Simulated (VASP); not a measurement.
# MgTi (P-6m2) in VASP: further runs

MgTi is run at these levels: LDA; tasks: single point.

Program: VASP 6.6.1. These are calculated values, not measurements. Logs are shortened: lines on timing, memory, paths and dates and some standing lists are left out, and cuts for length are marked.

## 1. The cell of the first run

The structure is hexagonal, space group P-6m2 (No. 187). The conventional cell has a = 2.894 Å, b = 2.894 Å, c = 5.259 Å, α = 90.00°, β = 90.00°, γ = 120.00°. Mg (site symmetry -6m2) has 6 Mg at 2.89 Å and 6 Ti at 3.12 Å within 3.8 Å. Within 3.8 Å of Ti (site symmetry -6m2) lie 6 Ti at 2.89 Å and 6 Mg at 3.12 Å.

## 2. Single point, LDA, collinear spin

INCAR reads:

```
SYSTEM = MgTi
PREC = Accurate
ENCUT = 520
EDIFF = 1E-6
ISMEAR = -1
SIGMA = 0.03
LREAL = .False.
LASPH = .True.
NELM = 150
ALGO = Normal
ISIF = 2
LWAVE = .False.
LCHARG = .True.
ISPIN = 2
MAGMOM = 0 0.15
LORBIT = 11
NUPDOWN = 0.15
LMAXMIX = 4
LELF = .True.
LVHAR = .True.
NBANDS = 18
```

KPOINTS reads:

```
regular mesh
0
Gamma
  13 13 6
  0 0 0
```

POSCAR reads:

```
MgTi
1.0
    2.8943431265      0.0000000000      0.0000000000
   -1.4471715632      2.5065746748      0.0000000000
    0.0000000000      0.0000000000      5.2589210000
Mg Ti
1 1
Direct
    0.0000000000      0.0000000000      0.0000000000
    0.6666666667      0.3333333333      0.5000000000
```

Potentials or basis: VASP PAW LDA potentials, release 64 (Mg, Ti_sv).

Command:

```bash
> cat potpaw_LDA.64/Mg/POTCAR potpaw_LDA.64/Ti_sv/POTCAR > POTCAR
> mpirun -np 1 vasp_std > vasp.out
```

OUTCAR:

```text
SYSTEM = MgTi
   PREC = Accurate
   ENCUT = 520
   EDIFF = 1E-6
   ISMEAR = -1
   LREAL = .False.
   LASPH = .True.
   NELM = 150
   ISIF = 2
   ISPIN = 2
   LORBIT = 11
   NUPDOWN = 0.15

 ion  position               nearest neighbor table
   1  0.000  0.000  0.000-   2 3.12   2 3.12   2 3.12   2 3.12   2 3.12   2 3.12
   2  0.667  0.333  0.500-   1 3.12   1 3.12   1 3.12   1 3.12   1 3.12   1 3.12

  LATTYP: Found a hexagonal cell.
 ALAT       =     2.8943431265
 C/A-ratio  =     1.8169652906

  Lattice vectors:

 A1 = (   2.8943431265,   0.0000000000,   0.0000000000)
 A2 = (  -1.4471715632,   2.5065746748,   0.0000000000)
 A3 = (   0.0000000000,   0.0000000000,   5.2589210000)

Analysis of symmetry for initial positions (statically):
=====================================================================
 Subroutine PRICEL returns:
 Original cell was already a primitive cell.

 Routine SETGRP: Setting up the symmetry group for a
 hexagonal supercell.

 Subroutine GETGRP returns: Found 12 space group operations
 (whereof 12 operations were pure point group operations)
 out of a pool of 24 trial point group operations.

The static configuration has the point symmetry D_3h.

Analysis of symmetry for dynamics (positions and initial velocities):
=====================================================================
 Subroutine PRICEL returns:
 Original cell was already a primitive cell.

 Routine SETGRP: Setting up the symmetry group for a
 hexagonal supercell.

 Subroutine GETGRP returns: Found 12 space group operations
 (whereof 12 operations were pure point group operations)
 out of a pool of 24 trial point group operations.

The dynamic configuration has the point symmetry D_3h.

Analysis of structural, dynamic, and magnetic symmetry:
=====================================================================
 Subroutine PRICEL returns:
 Original cell was already a primitive cell.

 Routine SETGRP: Setting up the symmetry group for a
 hexagonal supercell.

 Subroutine GETGRP returns: Found 12 space group operations
 (whereof 12 operations were pure point group operations)
 out of a pool of 24 trial point group operations.

The overall configuration has the point symmetry D_3h.

 Subroutine INISYM returns: Found 12 space group operations
 (whereof 12 operations are pure point group operations),
 and found     1 'primitive' translations

----------------------------------------------------------------------------------------

                                     Primitive cell

  volume of cell :      38.1529

  direct lattice vectors                    reciprocal lattice vectors
     2.894343126  0.000000000  0.000000000     0.345501537  0.199475406  0.000000000
    -1.447171563  2.506574675  0.000000000     0.000000000  0.398950811  0.000000000
     0.000000000  0.000000000  5.258921000     0.000000000  0.000000000  0.190153075

  length of vectors
     2.894343126  2.894343126  5.258921000     0.398950811  0.398950811  0.190153075

  position of ions in fractional coordinates (direct lattice)
     0.000000000  0.000000000  0.000000000
     0.666666667  0.333333333  0.500000000

  ion indices of the primitive-cell ions
   primitive index   ion index
                 1           1
                 2           2

----------------------------------------------------------------------------------------

 KPOINTS: regular mesh

Automatic generation of k-mesh.
 Grid dimensions read from file:
 generate k-points for:   13   13    6

 Generating k-lattice:

  Cartesian coordinates                     Fractional coordinates (reciprocal lattice)
     0.026577041  0.015344262  0.000000000     0.076923077  0.000000000  0.000000000
     0.000000000  0.030688524  0.000000000     0.000000000  0.076923077  0.000000000
     0.000000000  0.000000000  0.031692179     0.000000000  0.000000000  0.166666667

  Length of vectors
     0.030688524  0.030688524  0.031692179

  Shift w.r.t. Gamma in fractional coordinates (k-lattice)
     0.000000000  0.000000000  0.000000000

 Subroutine IBZKPT returns following result:
 ===========================================

 Found     84 irreducible k-points:

 Following reciprocal coordinates:
            Coordinates               Weight
  0.000000  0.000000  0.000000      1.000000
  0.076923  0.000000  0.000000      6.000000
  0.153846  0.000000  0.000000      6.000000
  0.230769  0.000000  0.000000      6.000000
  0.307692  0.000000  0.000000      6.000000
  0.384615  0.000000  0.000000      6.000000
[... 16 lines left out ...]
  0.076923  0.000000  0.166667     12.000000
  0.153846  0.000000  0.166667     12.000000
 [... further k-points ...]
   k-points           NKPTS =     84   k-points in BZ     NKDIM =     84   number of bands    NBANDS=     18
   number of dos      NEDOS =    301   number of ions     NIONS =      2
   total plane-waves  NPLWV =  23040
   dimension x,y,z NGX =    24 NGY =   24 NGZ =   40
   dimension x,y,z NGXF=    48 NGYF=   48 NGZF=   80
   ions per type =               1   1
   NGX,Y,Z   is equivalent  to a cutoff of  13.79, 13.79, 12.64 a.u.
   NGXF,Y,Z  is equivalent  to a cutoff of  27.57, 27.57, 25.29 a.u.
 SYSTEM =  MgTi
   PREC   = accura    normal or accurate (medium, high low for compatibility)
   ISTART =      0    job   : 0-new  1-cont  2-samecut
   ICHARG =      2    charge: 1-file 2-atom 10-const
   ISPIN  =      2    spin polarized calculation?
   LNONCOLLINEAR =      F non collinear calculations
   LSORBIT =      F    spin-orbit coupling
   LASPH  =      T    aspherical Exc in radial PAW
   ENCUT  =  520.0 eV  38.22 Ry    6.18 a.u.   5.38  5.38  9.78*2*pi/ulx,y,z
   NELM   =    150;   NELMIN=  2; NELMDL= -5     # of ELM steps
   EDIFF  = 0.1E-05   stopping-criterion for ELM
   LREAL  =      F    real-space projection
   EDIFFG = 0.1E-04   stopping-criterion for IOM
   NSW    =      0    number of steps for IOM
   IBRION =     -1    ionic relax: 0-MD 1-quasi-New 2-CG
   NFREE  =      0    steps in history (QN), initial steepest desc. (CG)
   ISIF   =      2    stress and relaxation
   ISYM   =      2    0-nonsym 1-usesym 2-fastsym
   POTIM  = 0.5000    time-step for ionic-motion
   TEBEG  =    0.0;   TEEND  =   0.0 temperature during run
   PSTRESS=    0.0 pullay stress
   NELECT =      14.0000    total number of electrons
   NUPDOWN=       0.1500    fix difference up-down
   EMIN   =  10.00;   EMAX   =-10.00  energy-range for DOS
   EFERMI =   0.00;   METHOD = LEGACY
   ISMEAR =    -1;   SIGMA  =   0.03  broadening in eV -4-tet -1-fermi 0-gaus
   EFERMI_NEDOS =   21; number of points for ismear=-14 and -15
   IALGO  =     38    algorithm
   IMIX   =      4    mixing-type and parameters
     AMIX     =   0.40;   BMIX     =  1.00
     AMIX_MAG =   1.60;   BMIX_MAG =  1.00
  volume/ion in A,a.u.               =      19.08       128.73
  Fermi-wavevector in a.u.,A,eV,Ry     =   1.172038  2.214831 18.689961  1.373673
  Thomas-Fermi vector in A             =   2.308473
   LORBIT       =     11    0 simple, 1 ext, 2 COOP (PROOUT), +10 PAW based schemes
   GGA     = CA    functional components
   LHFCALC =     F    Hartree Fock is set to
   AEXX    =    0.0000 exact exchange contribution
   IVDW    =     0    specifies the selected vdW correction
   LEPSILON=     F    determine dielectric tensor
   LRPA    =     F    only Hartree local field effects (RPA)
 spin polarized calculation
  energy-cutoff  :      520.00
  volume of cell :       38.15
 maximum number of plane-waves:      1063
 NGX is ok and might be reduce to    24

 number of electron      13.9999996 magnetization       0.1500000

 Free energy of the ion-electron system (eV)
  ---------------------------------------------------
  ext. energy  EPLUGINS =         0.00000000
  ---------------------------------------------------
  free energy    TOTEN  =        -9.98172663 eV

  energy without entropy =       -9.97528951  energy(sigma->0) =       -9.97850807

 E-fermi :   5.0301     XC(G=0): -10.3076

 val. band max:        5.1162469536   @ k =   0.2308   0.1538   0.0000
 cond. band min:       5.0374246071   @ k =   0.2308   0.0000   0.5000
 fundamental gap:     -0.0788223465
 Fermi energy:         5.1164663541

 spin component 1

 k-point     1 :       0.0000    0.0000    0.0000
  band No.  band energies     occupation
      1     -51.0034      1.00000
      2     -27.7062      1.00000
      3     -27.2963      1.00000
      4     -27.2963      1.00000
      5      -1.6618      1.00000
      6       2.7139      1.00000
[... 10 lines left out ...]
     17      21.4113      0.00000
     18      21.9957      0.00000
[... 463 lines left out ...]
 k-point    24 :       0.1538    0.0000    0.1667
  band No.  band energies     occupation
      1     -50.9842      1.00000
      2     -27.6884      1.00000
      3     -27.4158      1.00000
      4     -27.3236      1.00000
      5      -0.9215      1.00000
      6       2.5586      1.00000
[... 10 lines left out ...]
     17      20.0890      0.00000
     18      22.4790      0.00000

 [... further k-points ...]

 spin component 2

 k-point     1 :       0.0000    0.0000    0.0000
  band No.  band energies     occupation
      1     -50.9371      1.00000
      2     -27.6432      1.00000
      3     -27.2287      1.00000
      4     -27.2287      1.00000
      5      -1.6106      1.00000
      6       2.7865      1.00000
[... 10 lines left out ...]
     17      21.4692      0.00000
     18      22.0335      0.00000
[... 463 lines left out ...]
 k-point    24 :       0.1538    0.0000    0.1667
  band No.  band energies     occupation
      1     -50.9180      1.00000
      2     -27.6254      1.00000
      3     -27.3480      1.00000
      4     -27.2559      1.00000
      5      -0.8710      1.00000
      6       2.6208      1.00000
[... 10 lines left out ...]
     17      20.1378      0.00000
     18      22.5409      0.00000

 [... further k-points ...]

------------------------ aborting loop because EDIFF is reached ----------------------------------------

  FORCE on cell =-STRESS in cart. coord.  units (eV):
  Direction    XX          YY          ZZ          XY          YZ          ZX
  --------------------------------------------------------------------------------------
  -------------------------------------------------------------------------------------
  Total       -1.2572089     -1.2572089     -1.2936180     -0.0000000     -0.0000000      0.0000000
  in kB      -52.7947476    -52.7947476    -54.3236979     -0.0000000     -0.0000000      0.0000000
  external PRESSURE =     -53.3043977 kB  Pullay stress =       0.0000000 kB

 VOLUME and BASIS-vectors are now :
 -----------------------------------------------------------------------------
  energy-cutoff  :      520.00
  volume of cell :       38.15
      direct lattice vectors                 reciprocal lattice vectors
     2.894343126  0.000000000  0.000000000     0.345501537  0.199475406  0.000000000
    -1.447171563  2.506574675  0.000000000     0.000000000  0.398950811  0.000000000
     0.000000000  0.000000000  5.258921000     0.000000000  0.000000000  0.190153075

 POSITION                                       TOTAL-FORCE (eV/Angst)
 -----------------------------------------------------------------------------------
      0.00000      0.00000      0.00000        -0.000000      0.000000      0.000000
      1.44717      0.83552      2.62946         0.000000     -0.000000      0.000000
 -----------------------------------------------------------------------------------
    total drift:                               -0.000000      0.000000      0.000000

  FREE ENERGIE OF THE ION-ELECTRON SYSTEM (eV)
  ---------------------------------------------------
  free  energy   TOTEN  =        -9.9817266278 eV

  energy  without entropy=       -9.9752895092  energy(sigma->0) =       -9.97850807

 total charge

# of ion       s       p       d       tot
------------------------------------------
    1        0.229   0.171   0.018   0.418
    2        2.231   6.067   1.929  10.226
--------------------------------------------------
tot          2.460   6.238   1.947  10.645

 magnetization (x)

# of ion       s       p       d       tot
------------------------------------------
    1        0.002   0.004   0.001   0.006
    2        0.001   0.007   0.072   0.080
--------------------------------------------------
tot          0.003   0.010   0.073   0.086
```

Run time: 95 s. Hardware: 1 thread of Intel Xeon 8259CL, shared host; peak memory 0.22 GiB.

What came out:

```yaml
Free_energy: -9.9817 eV
Pressure: -5.3 GPa
Net_moment: 0.15 μB per cell
Site_moments: Mg +0.01; Ti +0.08 μB
Valence_electrons_inside_the_program's_atomic_spheres: Mg 0.42; Ti 10.23
```

Caveat: the cell stands under tension; the total moment is fixed, so each spin has its own Fermi level and the state may be an excited one.

## 3. Single point, LDA, collinear spin

INCAR reads:

```
SYSTEM = MgTi
PREC = Accurate ; ENCUT = 520
EDIFF = 1E-6 ; ISMEAR = -1
SIGMA = 0.03 ; LREAL = .FALSE.
LASPH = .TRUE. ; NELM = 150
ALGO = Normal ; ISIF = 2
LWAVE = .FALSE. ; LCHARG = .FALSE.
ISPIN = 2 ; MAGMOM = 0 0.15
LORBIT = 11 ; NUPDOWN = 0.15
LMAXMIX = 4 ; GGA = CA
NBANDS = 18
```

KPOINTS reads:

```
Automatic mesh
0
G
  13 13 6
  0 0 0
```

POSCAR is that of step 2.

Potentials or basis: VASP PAW LDA potentials, release 64 (Mg, Ti_sv).

Command:

```bash
> cat potpaw_LDA.64/Mg/POTCAR potpaw_LDA.64/Ti_sv/POTCAR > POTCAR
> mpirun -np 1 vasp_std > vasp.out
```

Run time: 1.8 min. Hardware: 1 thread of Intel Xeon 8259CL, shared host; peak memory 0.22 GiB.

Results (log left out):

- Free energy: -9.9817 eV
- Pressure: -5.3 GPa
- Net moment: 0.15 μB per cell
- Site moments: Mg +0.01; Ti +0.08 μB
- Valence electrons inside the program's atomic spheres: Mg 0.42; Ti 10.23

Stress tensor (GPa, compression positive):
```
-5.28  0.00  0.00
 0.00 -5.28  0.00
 0.00  0.00 -5.43
```

Caveat: the cell stands under tension; the total moment is fixed, so each spin has its own Fermi level and the state may be an excited one.

## 4. Single point, LDA, collinear spin

INCAR reads:

```
PREC = Accurate
ENCUT = 520
EDIFF = 1E-6
ISMEAR = -1
SIGMA = 0.03
LREAL = False
LASPH = True
NELM = 150
ALGO = Normal
ISIF = 2
LWAVE = False
LCHARG = False
ISPIN = 2
MAGMOM = 0 0.8
LORBIT = 11
NUPDOWN = 0.8
LMAXMIX = 4
GGA = CA
NBANDS = 18
```

KPOINTS reads:

```
regular mesh
0
Gamma
  13 13 6
```

POSCAR is that of step 3.

Command:

```bash
> cat potpaw_LDA.64/Mg/POTCAR potpaw_LDA.64/Ti_sv/POTCAR > POTCAR
> mpirun -np 1 vasp_std > vasp.out
```

Wall time 98 s (1 thread of Intel Xeon 8259CL, shared host); peak memory 0.22 GiB.

The run converged. Its results:

| Item | Value |
| --- | --- |
| Free energy | -9.9133 eV |
| Pressure | -4.4 GPa |
| Net moment | 0.80 μB per cell |
| Site moments | Mg +0.02; Ti +0.48 μB |
| Valence electrons inside the program's atomic spheres | Mg 0.42; Ti 10.22 |

Stress tensor (GPa, compression positive):
```
-3.40  0.00  0.00
 0.00 -3.40  0.00
 0.00  0.00 -6.45
```

Caveat: the cell stands under tension; the total moment is fixed, so each spin has its own Fermi level and the state may be an excited one.
